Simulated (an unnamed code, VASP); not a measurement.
## One calculation of Ti, two programs

INCAR

```
SYSTEM = Ti
PREC = Accurate ; ENCUT = 600
EDIFF = 1E-7 ; ISMEAR = -1
SIGMA = 0.05 ; LREAL = .False.
LASPH = .True. ; NELM = 80
ALGO = Normal ; ISIF = 3
LWAVE = .False. ; LCHARG = .False.
GGA = PS ; IVDW = 13
IBRION = 2 ; NSW = 80
EDIFFG = -0.02
```

Contents of KPOINTS:

```
regular mesh
0
Gamma
  10 10 6
  0 0 0
```

Contents of POSCAR:

```
Ti
1.0
    2.9500000000      0.0000000000      0.0000000000
   -1.4750000000      2.5547749412      0.0000000000
    0.0000000000      0.0000000000      4.6800000000
Ti
2
Direct
    0.6666666667      0.3333333333      0.7500000000
    0.3333333333      0.6666666667      0.2500000000
```

File input.yaml:

```yaml
crystal:
  lattice:
    - [2.95, 0.0, 0.0]
    - [-1.475, 2.5547749412, 0.0]
    - [0.0, 0.0, 4.68]
  atoms:
    - { symbol: Ti, position: [0.6666666667, 0.3333333333, 0.75] }
    - { symbol: Ti, position: [0.3333333333, 0.6666666667, 0.25] }
kpoints:
  mp_grid: { grid: [10, 10, 6] }
scf:
  occupations: { method: fermi_dirac, width: 0.05 }
hamiltonian:
  xc: pbesol
  dispersion: d4
  pseudopotentials: { kind: all_electron, lapw: { basis_error: 0.001 } }
output:
  forces: true
  stress: true
relax:
  f_tol: 0.02
  max_steps: 60
  cell: {}
```

Alike in both runs: task relaxation of cell and atoms; functional PBEsol; dispersion D4; k mesh 10 × 10 × 6; occupations fermi-dirac, width 0.05 eV; no spin polarisation.

|  | VASP | unnamed code |
| --- | --- | --- |
| version | VASP 6.6.1 | unnamed code |
| potentials or method | VASP PAW PBE potentials, release 64 (Ti_sv), cutoff 600 eV | all-electron LAPW, scalar-relativistic |

|  | VASP | unnamed code | unnamed code less VASP |
| --- | --- | --- | --- |
| relaxed volume (Å³/atom) | 16.52 | 16.57 | +0.047 |
| relaxed length of the cell vector where the two differ most in proportion (Å) | 2.892 | 2.895 | +0.0030 |

VASP's potentials were made for PBE, not for PBEsol. The unnamed code ran all-electron here, and VASP with PAW potentials.

Run times:

- unnamed code: 33 s of wall time on 1 thread of an Arm Neoverse V1, started by `dft run input.yaml --threads 1 --pin off --max-ram 3072MiB --backend cpu --events-out ev --progress --plain --runs-dir out`.

Each time is that of a single run on a host shared with other jobs, which can slow it. The unnamed code's time covers its whole relaxation, of 7 steps. The unnamed code was a development build. These times show the scale of the cost.
